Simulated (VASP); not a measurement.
# Al3GaN4 (P-43m) in VASP: a series of runs

Runs on Al3GaN4. Level: r2SCAN. Tasks: single point.

Everything below comes from runs of VASP 6.6.1. Logs are shortened: lines on timing, memory, paths and dates and some standing lists are left out, and cuts for length are marked.

**1. The cell of the first run**

Symmetry: P-43m, No. 215, cubic system. Conventional cell: a = 4.401 Å, b = 4.401 Å, c = 4.401 Å, α = 90.00°, β = 90.00°, γ = 90.00°. Al (site symmetry -42m) has 4 N at 1.89 Å within 2.5 Å. Within 2.6 Å of Ga (site symmetry -43m) lie 4 N at 1.95 Å. N (site symmetry 3m) has 3 Al at 1.89 Å and 1 Ga at 1.95 Å within 2.5 Å.

**2. Single point, r2SCAN**

The input, POSCAR:

```
Al3GaN4
1.0
    4.4012372916      0.0000000000      0.0000000000
    0.0000000000      4.4012372916      0.0000000000
    0.0000000000      0.0000000000      4.4012372916
Al Ga N
3 1 4
Direct
    0.5000000000      0.5000000000      0.0000000000
    0.5000000000      0.0000000000      0.5000000000
    0.0000000000      0.5000000000      0.5000000000
    0.0000000000      0.0000000000      0.0000000000
    0.7444581597      0.7444581597      0.2555418403
    0.7444581597      0.2555418403      0.7444581597
    0.2555418403      0.7444581597      0.7444581597
    0.2555418403      0.2555418403      0.2555418403
```

The input, INCAR.step1:

```
PREC = Accurate ; ENCUT = 520
ISMEAR = 0 ; SIGMA = 0.02
LREAL = False ; LASPH = True
NELM = 80 ; NBANDS = 31
GGA = PE ; ALGO = Normal
EDIFF = 1E-4 ; LWAVE = True
LCHARG = False
```

The input, INCAR.step2:

```
PREC = Accurate ; ENCUT = 520
EDIFF = 1E-6 ; ISMEAR = 0
SIGMA = 0.02 ; LREAL = False
LASPH = True ; NELM = 80
ALGO = Normal ; ISIF = 2
LWAVE = False ; LCHARG = True
METAGGA = R2SCAN ; LMIXTAU = True
LELF = True ; LVHAR = True
NBANDS = 31 ; ISTART = 1
```

The input, KPOINTS:

```
regular mesh
0
Gamma
  6 6 6
```

Potentials or basis: VASP PAW PBE potentials, release 64 (Al, Ga_d, N).

The run is started by

```
cat potpaw_PBE.64/Al/POTCAR potpaw_PBE.64/Ga_d/POTCAR potpaw_PBE.64/N/POTCAR > POTCAR
cp INCAR.step1 INCAR
mpirun -np 1 vasp_std > vasp.out
cp INCAR.step2 INCAR
mpirun -np 1 vasp_std > vasp.out
```

OUTCAR:

```text
PREC = Accurate
   ENCUT = 520
   EDIFF = 1E-6
   ISMEAR = 0
   LREAL = False
   LASPH = True
   NELM = 80
   ISIF = 2
   METAGGA = R2SCAN
   ISTART = 1

 ion  position               nearest neighbor table
   1  0.500  0.500  0.000-   5 1.89   6 1.89   7 1.89   8 1.89   3 3.11   4 3.11   2 3.11   2 3.11
                             3 3.11   2 3.11   4 3.11   2 3.11   3 3.11   4 3.11   3 3.11   4 3.11
   2  0.500  0.000  0.500-   5 1.89   6 1.89   7 1.89   8 1.89   3 3.11   4 3.11   1 3.11   1 3.11
                             4 3.11   1 3.11   3 3.11   1 3.11   3 3.11   4 3.11   4 3.11   3 3.11
   3  0.000  0.500  0.500-   5 1.89   6 1.89   7 1.89   8 1.89   2 3.11   4 3.11   1 3.11   1 3.11
                             4 3.11   2 3.11   4 3.11   4 3.11   1 3.11   2 3.11   1 3.11   2 3.11
   4  0.000  0.000  0.000-   5 1.95   6 1.95   7 1.95   8 1.95   2 3.11   3 3.11   1 3.11   2 3.11
                             3 3.11   1 3.11   3 3.11   3 3.11   1 3.11   2 3.11   2 3.11   1 3.11
   5  0.744  0.744  0.256-   1 1.89   2 1.89   3 1.89   4 1.95
   6  0.744  0.256  0.744-   1 1.89   2 1.89   3 1.89   4 1.95
   7  0.256  0.744  0.744-   1 1.89   2 1.89   3 1.89   4 1.95
   8  0.256  0.256  0.256-   1 1.89   2 1.89   3 1.89   4 1.95

  LATTYP: Found a simple cubic cell.
 ALAT       =     4.4012372916

  Lattice vectors:

 A1 = (   4.4012372916,   0.0000000000,   0.0000000000)
 A2 = (   0.0000000000,   4.4012372916,   0.0000000000)
 A3 = (   0.0000000000,   0.0000000000,   4.4012372916)

Analysis of symmetry for initial positions (statically):
=====================================================================
 Subroutine PRICEL returns:
 Original cell was already a primitive cell.

 Routine SETGRP: Setting up the symmetry group for a
 simple cubic supercell.

 Subroutine GETGRP returns: Found 24 space group operations
 (whereof 24 operations were pure point group operations)
 out of a pool of 48 trial point group operations.

The static configuration has the point symmetry T_d .

Analysis of symmetry for dynamics (positions and initial velocities):
=====================================================================
 Subroutine PRICEL returns:
 Original cell was already a primitive cell.

 Routine SETGRP: Setting up the symmetry group for a
 simple cubic supercell.

 Subroutine GETGRP returns: Found 24 space group operations
 (whereof 24 operations were pure point group operations)
 out of a pool of 48 trial point group operations.

The dynamic configuration has the point symmetry T_d .

 Subroutine INISYM returns: Found 24 space group operations
 (whereof 24 operations are pure point group operations),
 and found     1 'primitive' translations

----------------------------------------------------------------------------------------

                                     Primitive cell

  volume of cell :      85.2559

  direct lattice vectors                    reciprocal lattice vectors
     4.401237292  0.000000000  0.000000000     0.227208836  0.000000000  0.000000000
     0.000000000  4.401237292  0.000000000     0.000000000  0.227208836  0.000000000
     0.000000000  0.000000000  4.401237292     0.000000000  0.000000000  0.227208836

  length of vectors
     4.401237292  4.401237292  4.401237292     0.227208836  0.227208836  0.227208836

  position of ions in fractional coordinates (direct lattice)
     0.500000000  0.500000000  0.000000000
     0.500000000  0.000000000  0.500000000
     0.000000000  0.500000000  0.500000000
     0.000000000  0.000000000  0.000000000
     0.744458160  0.744458160  0.255541840
     0.744458160  0.255541840  0.744458160
     0.255541840  0.744458160  0.744458160
     0.255541840  0.255541840  0.255541840

  ion indices of the primitive-cell ions
   primitive index   ion index
                 1           1
                 2           2
                 3           3
                 4           4
                 5           5
                 6           6
                 7           7
                 8           8

----------------------------------------------------------------------------------------

 KPOINTS: regular mesh

Automatic generation of k-mesh.
 Grid dimensions read from file:
 generate k-points for:    6    6    6

 Generating k-lattice:

  Cartesian coordinates                     Fractional coordinates (reciprocal lattice)
     0.037868139  0.000000000  0.000000000     0.166666667  0.000000000  0.000000000
     0.000000000  0.037868139  0.000000000     0.000000000  0.166666667  0.000000000
     0.000000000  0.000000000  0.037868139     0.000000000  0.000000000  0.166666667

  Length of vectors
     0.037868139  0.037868139  0.037868139

  Shift w.r.t. Gamma in fractional coordinates (k-lattice)
     0.000000000  0.000000000  0.000000000

 Subroutine IBZKPT returns following result:
 ===========================================

 Found     20 irreducible k-points:

 Following reciprocal coordinates:
            Coordinates               Weight
  0.000000  0.000000  0.000000      1.000000
  0.166667  0.000000  0.000000      6.000000
  0.333333  0.000000  0.000000      6.000000
  0.500000  0.000000  0.000000      3.000000
  0.166667  0.166667  0.000000     12.000000
  0.333333  0.166667  0.000000     24.000000
[... 12 lines left out ...]
  0.500000  0.500000  0.333333      6.000000
  0.500000  0.500000  0.500000      1.000000
   k-points           NKPTS =     20   k-points in BZ     NKDIM =     20   number of bands    NBANDS=     31
   number of dos      NEDOS =    301   number of ions     NIONS =      8
   total plane-waves  NPLWV =  46656
   dimension x,y,z NGX =    36 NGY =   36 NGZ =   36
   dimension x,y,z NGXF=    72 NGYF=   72 NGZF=   72
   ions per type =               3   1   4
   NGX,Y,Z   is equivalent  to a cutoff of  13.60, 13.60, 13.60 a.u.
   NGXF,Y,Z  is equivalent  to a cutoff of  27.20, 27.20, 27.20 a.u.
 SYSTEM =  unknown system
   PREC   = accura    normal or accurate (medium, high low for compatibility)
   ISTART =      1    job   : 0-new  1-cont  2-samecut
   ICHARG =      0    charge: 1-file 2-atom 10-const
   ISPIN  =      1    spin polarized calculation?
   LNONCOLLINEAR =      F non collinear calculations
   LSORBIT =      F    spin-orbit coupling
   LASPH  =      T    aspherical Exc in radial PAW
   ENCUT  =  520.0 eV  38.22 Ry    6.18 a.u.   8.18  8.18  8.18*2*pi/ulx,y,z
   NELM   =     80;   NELMIN=  2; NELMDL=  0     # of ELM steps
   EDIFF  = 0.1E-05   stopping-criterion for ELM
   LREAL  =      F    real-space projection
   EDIFFG = 0.1E-04   stopping-criterion for IOM
   NSW    =      0    number of steps for IOM
   IBRION =     -1    ionic relax: 0-MD 1-quasi-New 2-CG
   NFREE  =      0    steps in history (QN), initial steepest desc. (CG)
   ISIF   =      2    stress and relaxation
   ISYM   =      2    0-nonsym 1-usesym 2-fastsym
   POTIM  = 0.5000    time-step for ionic-motion
   TEBEG  =    0.0;   TEEND  =   0.0 temperature during run
   PSTRESS=    0.0 pullay stress
   NELECT =      42.0000    total number of electrons
   NUPDOWN=      -1.0000    fix difference up-down
   EMIN   =  10.00;   EMAX   =-10.00  energy-range for DOS
   EFERMI =   0.00;   METHOD = LEGACY
   ISMEAR =     0;   SIGMA  =   0.02  broadening in eV -4-tet -1-fermi 0-gaus
   EFERMI_NEDOS =   21; number of points for ismear=-14 and -15
   IALGO  =     38    algorithm
   IMIX   =      4    mixing-type and parameters
     AMIX     =   0.40;   BMIX     =  1.00
     AMIX_MAG =   1.60;   BMIX_MAG =  1.00
  volume/ion in A,a.u.               =      10.66        71.92
  Fermi-wavevector in a.u.,A,eV,Ry     =   1.292954  2.443329 22.745275  1.671731
  Thomas-Fermi vector in A             =   2.424630
   LORBIT       =      0    0 simple, 1 ext, 2 COOP (PROOUT), +10 PAW based schemes
   METAGGA = R2SCAN    functional components
   LHFCALC =     F    Hartree Fock is set to
   AEXX    =    0.0000 exact exchange contribution
   IVDW    =     0    specifies the selected vdW correction
   LEPSILON=     F    determine dielectric tensor
   LRPA    =     F    only Hartree local field effects (RPA)
 non-spin polarized calculation
 Gauss-broadening in eV      SIGMA  =   0.02
  energy-cutoff  :      520.00
  volume of cell :       85.26
 maximum number of plane-waves:      2320
 NGX is ok and might be reduce to    36

 number of electron      41.9999992 magnetization

 Free energy of the ion-electron system (eV)
  ---------------------------------------------------
  ext. energy  EPLUGINS =         0.00000000
  ---------------------------------------------------
  free energy    TOTEN  =       -79.43715401 eV

  energy without entropy =      -79.43715401  energy(sigma->0) =      -79.43715401

 E-fermi :   5.5832     XC(G=0): -11.7543

 val. band max:        5.4918840320   @ k =   0.0000   0.0000   0.0000
 cond. band min:       9.4930217630   @ k =   0.0000   0.0000   0.0000
 fundamental gap:      4.0011377310
 Fermi energy:         5.5831916783

 k-point     1 :       0.0000    0.0000    0.0000
  band No.  band energies     occupation
      1     -10.4823      2.00000
      2      -8.5687      2.00000
      3      -8.5687      2.00000
      4      -8.5687      2.00000
      5      -7.4671      2.00000
      6      -7.4671      2.00000
[... 23 lines left out ...]
     30      18.3232      0.00000
     31      18.3232      0.00000

 k-point     2 :       0.1667    0.0000    0.0000
  band No.  band energies     occupation
      1     -10.3551      2.00000
      2      -8.6588      2.00000
      3      -8.5739      2.00000
      4      -8.5739      2.00000
      5      -7.4656      2.00000
      6      -7.4626      2.00000
[... 23 lines left out ...]
     30      18.5278      0.00000
     31      18.5278      0.00000

 k-point     3 :       0.3333    0.0000    0.0000
  band No.  band energies     occupation
      1      -9.9971      2.00000
      2      -8.9645      2.00000
      3      -8.5842      2.00000
      4      -8.5842      2.00000
      5      -7.4628      2.00000
      6      -7.4502      2.00000
[... 567 lines left out ...]
     30      17.2364      0.00000
     31      17.2364      0.00000

 k-point    20 :       0.5000    0.5000    0.5000
  band No.  band energies     occupation
      1      -8.9909      2.00000
      2      -8.9909      2.00000
      3      -8.9909      2.00000
      4      -8.5819      2.00000
      5      -7.4298      2.00000
      6      -7.4298      2.00000
[... 23 lines left out ...]
     30      17.0172      0.00000
     31      17.0257      0.00000

------------------------ aborting loop because EDIFF is reached ----------------------------------------

  FORCE on cell =-STRESS in cart. coord.  units (eV):
  Direction    XX          YY          ZZ          XY          YZ          ZX
  --------------------------------------------------------------------------------------
  -------------------------------------------------------------------------------------
  Total       -0.0043637     -0.0043637     -0.0043637      0.0000000      0.0000000      0.0000000
  in kB       -0.0820052     -0.0820052     -0.0820052      0.0000000      0.0000000      0.0000000
  external PRESSURE =      -0.0820052 kB  Pullay stress =       0.0000000 kB

 VOLUME and BASIS-vectors are now :
 -----------------------------------------------------------------------------
  energy-cutoff  :      520.00
  volume of cell :       85.26
      direct lattice vectors                 reciprocal lattice vectors
     4.401237292  0.000000000  0.000000000     0.227208836  0.000000000  0.000000000
     0.000000000  4.401237292  0.000000000     0.000000000  0.227208836  0.000000000
     0.000000000  0.000000000  4.401237292     0.000000000  0.000000000  0.227208836

 POSITION                                       TOTAL-FORCE (eV/Angst)
 -----------------------------------------------------------------------------------
      2.20062      2.20062      0.00000        -0.000000     -0.000000      0.000000
      2.20062      0.00000      2.20062        -0.000000     -0.000000     -0.000000
      0.00000      2.20062      2.20062        -0.000000     -0.000000     -0.000000
      0.00000      0.00000      0.00000        -0.000000     -0.000000     -0.000000
      3.27654      3.27654      1.12470        -0.043614     -0.043614      0.043614
      3.27654      1.12470      3.27654        -0.043614      0.043614     -0.043614
      1.12470      3.27654      3.27654         0.043614     -0.043614     -0.043614
      1.12470      1.12470      1.12470         0.043614      0.043614      0.043614
 -----------------------------------------------------------------------------------
    total drift:                                0.000000      0.000000      0.000000

  FREE ENERGIE OF THE ION-ELECTRON SYSTEM (eV)
  ---------------------------------------------------
  free  energy   TOTEN  =       -79.4371540135 eV

  energy  without entropy=      -79.4371540135  energy(sigma->0) =      -79.43715401
```

Run time: 2.7 min. Hardware: 1 thread of Intel Xeon Platinum 8259CL at 2.50GHz (Skylake/Cascade Lake), shared host; peak memory 0.24 GiB.

What came out:

| Property | Result |
| --- | --- |
| Free energy | -79.4372 eV |
| Pressure | 0.0 GPa |
| Largest force | 0.076 eV/Å |
| Band gap on the k mesh | 4.00 eV |

Forces on the atoms (eV/Å):
```
Al   0.000  0.000  0.000
Al   0.000  0.000  0.000
Al   0.000  0.000  0.000
Ga   0.000  0.000  0.000
N   -0.044 -0.044  0.044
N   -0.044  0.044 -0.044
N    0.044 -0.044 -0.044
N    0.044  0.044  0.044
```

Levels at points of the mesh, in eV from the valence-band top:
| k point | band 18 | band 19 | band 20 | band 21 | band 22 | band 23 | band 24 | band 25 |
| --- | --- | --- | --- | --- | --- | --- | --- | --- |
| (0.00, 0.00, 0.00) | -2.03 | 0.00 | 0.00 | 0.00 | 4.00 | 4.00 | 4.00 | 4.11 |
| (0.50, 0.00, 0.00) | -1.26 | -1.26 | -0.95 | -0.95 | 6.27 | 6.31 | 6.78 | 6.78 |
| (0.50, 0.50, 0.00) | -0.88 | -0.58 | -0.53 | -0.53 | 8.04 | 8.30 | 8.30 | 8.55 |
| (0.50, 0.50, 0.50) | -0.63 | -0.36 | -0.36 | -0.36 | 6.19 | 7.80 | 7.80 | 7.80 |

Caveat: the PAW data sets were made with another functional, which shifts forces and pressure a little. A k mesh can miss the band edges.

**3. Single point, r2SCAN (equal strain along all axes, cell held: +1.5 %, then relaxed in part)**

Edit POSCAR of step 2 so:

```diff
@@ -2,5 +2,5 @@
 1.0
-    4.4012372916      0.0000000000      0.0000000000
-    0.0000000000      4.4012372916      0.0000000000
-    0.0000000000      0.0000000000      4.4012372916
+    4.4672558510      0.0000000000      0.0000000000
+    0.0000000000      4.4672558510      0.0000000000
+    0.0000000000      0.0000000000      4.4672558510
 Al Ga N
```

The input, INCAR.step1:

```
  PREC = Accurate
  ENCUT = 520
  ISMEAR = 0
  SIGMA = 0.02
  LREAL = F
  LASPH = T
  NELM = 60
  NBANDS = 31
  GGA = PE
  ALGO = Normal
  EDIFF = 1E-4
  LWAVE = T
  LCHARG = F
```

The input, INCAR.step2:

```
  PREC = Accurate
  ENCUT = 520
  EDIFF = 1E-6
  ISMEAR = 0
  SIGMA = 0.02
  LREAL = F
  LASPH = T
  NELM = 60
  ALGO = Normal
  ISIF = 2
  LWAVE = F
  LCHARG = F
  METAGGA = R2SCAN
  LMIXTAU = T
  NBANDS = 31
  ISTART = 1
```

The input, KPOINTS:

```
Automatic mesh
0
Gamma
  6 6 6
```

Potentials or basis: VASP PAW PBE potentials, release 64 (Al, Ga_d, N).

The run is started by

```
cat potpaw_PBE.64/Al/POTCAR potpaw_PBE.64/Ga_d/POTCAR potpaw_PBE.64/N/POTCAR > POTCAR
cp INCAR.step1 INCAR
mpirun -np 1 vasp_std > vasp.out
cp INCAR.step2 INCAR
mpirun -np 1 vasp_std > vasp.out
```

Run time: 2.8 min. Hardware: 1 thread of Intel Xeon Platinum 8259CL at 2.50GHz (Skylake/Cascade Lake), shared host; peak memory 0.24 GiB.

It converged, with:

```
Free energy            : -79.3330 eV
Pressure               : -8.5 GPa
Largest force          : 0.066 eV/Å
Band gap on the k mesh : 3.73 eV
```

Forces on the atoms (eV/Å):
```
Al   0.000  0.000  0.000
Al   0.000  0.000  0.000
Al   0.000  0.000  0.000
Ga   0.000  0.000  0.000
N   -0.038 -0.038  0.038
N   -0.038  0.038 -0.038
N    0.038 -0.038 -0.038
N    0.038  0.038  0.038
```

Levels at points of the mesh, in eV from the valence-band top:
```csv
k point,band 18,band 19,band 20,band 21,band 22,band 23,band 24,band 25
"(0.00, 0.00, 0.00)",-1.96,0.00,0.00,0.00,3.73,3.96,3.96,3.96
"(0.50, 0.00, 0.00)",-1.21,-1.21,-0.92,-0.92,6.03,6.06,6.66,6.66
"(0.50, 0.50, 0.00)",-0.85,-0.57,-0.52,-0.52,7.61,8.10,8.10,8.36
"(0.50, 0.50, 0.50)",-0.63,-0.36,-0.36,-0.36,5.79,7.41,7.41,7.41
```

Caveat: the cell differs from its parent crystal (equal strain along all axes, cell held: +1.5 %, then relaxed in part); the cell stands under tension; the PAW data sets were made with another functional, which shifts forces and pressure a little.
